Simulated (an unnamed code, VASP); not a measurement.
## One calculation of Se, two programs

```
Se
1.0
    -2.52257    2.52257    1.90851
     2.52257   -2.52257    1.90851
     2.52257    2.52257   -1.90851
Se
2
Direct
  0.00000 0.00000 0.00000
  0.75000 0.25000 0.50000
```

Alike in both runs: functional r2SCAN; k mesh 18 × 18 × 18; occupations gaussian, width 0.1 eV; no spin polarisation.

The unnamed code relaxed the structure, and its values are those at the end. VASP's run is a single point on that final structure, the one shown.

```csv
,VASP,unnamed code
version,VASP 6.6.1,unnamed code
potentials or method,"VASP PAW PBE potentials, release 64 (Se)","scalar-relativistic, plane waves, PAW"
plane-wave cutoff (eV),520,500
valence electrons in the cell,12,32
```

|  | VASP | unnamed code | unnamed code less VASP |
| --- | --- | --- | --- |
| gap on the k mesh at the Fermi level (eV) | none | none | - |
| pressure (GPa) | -0.1 | 0.0 | +0.07 |

VASP's potentials were made for PBE, not for r2SCAN. A gap of «none» marks a metal or a gap that the smearing closes. The functional is the same, so the differences come from potentials, cutoffs and numerics. VASP's potentials hold 12 valence electrons a cell and the unnamed code's 32, so a difference there can come from the potentials and not from the codes.
